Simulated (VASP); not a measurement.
# TaTe: relaxation of cell and atoms with PBE

TaTe:

```
CELL_PARAMETERS angstrom
3.61695 0.00000 0.00000
0.00000 3.61695 0.00000
0.00000 0.00000 3.61695
ATOMIC_POSITIONS crystal
Ta 0.00000 0.00000 0.00000
Te 0.50000 0.50000 0.50000
```

| Quantity | Value |
| --- | --- |
| Program | VASP 6.6.1 |
| Task | relaxation of cell and atoms |
| Functional | PBE |
| Potentials or basis | VASP PAW PBE potentials, release 64 (Ta_pv, Te) |
| Cutoff | 500 eV |
| k mesh | 7 × 7 × 7 |
| Occupations | fermi-dirac, width 0.05 eV |
| Spin | no spin polarisation |
| Dipole correction | no |
| Further INCAR settings | ALGO = Normal; EDIFF = 1e-07; IBRION = 2; EDIFFG = -0.01; NSW = 60; ISIF = 3 |

| Property | Result |
| --- | --- |
| Relaxed volume | 19.98 Å³/atom |
| Relaxed cell | a = 3.419 Å, b = 3.419 Å, c = 3.419 Å, α = 90.00°, β = 90.00°, γ = 90.00° |
| Space group after relaxing (to 0.1 Å) | Pm-3m (No. 221) |
| Energy gained by relaxing | 223.1 meV/atom |
| Ionic steps | 7 |
| Pressure after relaxing | 0.0 GPa |
| Band gap on the k mesh | zero (an odd number of electrons rules out a gap without spin polarisation) |

The path:
```
step  energy change (eV)  largest force (eV/Å)  pressure (GPa)  volume (Å³)
   1              0.0000                0.0000          -16.48        47.32
   2              0.4692                0.0000           47.75        32.54
   3             -0.4449                0.0000           -1.20        40.29
   4             -0.4461                0.0000           -0.31        40.04
   5             -0.4461                0.0000            0.19        39.91
   6             -0.4461                0.0000           -0.25        40.03
   7             -0.4462                0.0000            0.01        39.95
```

Final structure:
```xyz
2
Lattice="3.4186 0.0000 0.0000 0.0000 3.4186 0.0000 0.0000 0.0000 3.4186" Properties=species:S:1:pos:R:3 pbc="T T T"
Ta    0.0000    0.0000    0.0000
Te    1.7093    1.7093    1.7093
```

Levels at points of the mesh, in eV from the Fermi level:
```
           k point  band 5  band 6  band 7  band 8  band 9  band 10  band 11  band 12
(0.00, 0.00, 0.00)   -2.90   -2.90   -1.54   -1.54   -1.54     1.32     1.32     1.32
```

It took 58 s on 1 thread of Intel Xeon 8481C (shared host), peak memory 0.17 GiB.

Caveat: the volume moved by over 15 % at a fixed basis, so the end points are rough; spin-orbit coupling is left out, which moves the levels of the heavy elements; an odd number of electrons without spin polarisation forces a metal; a magnetic or distorted state may lie lower.
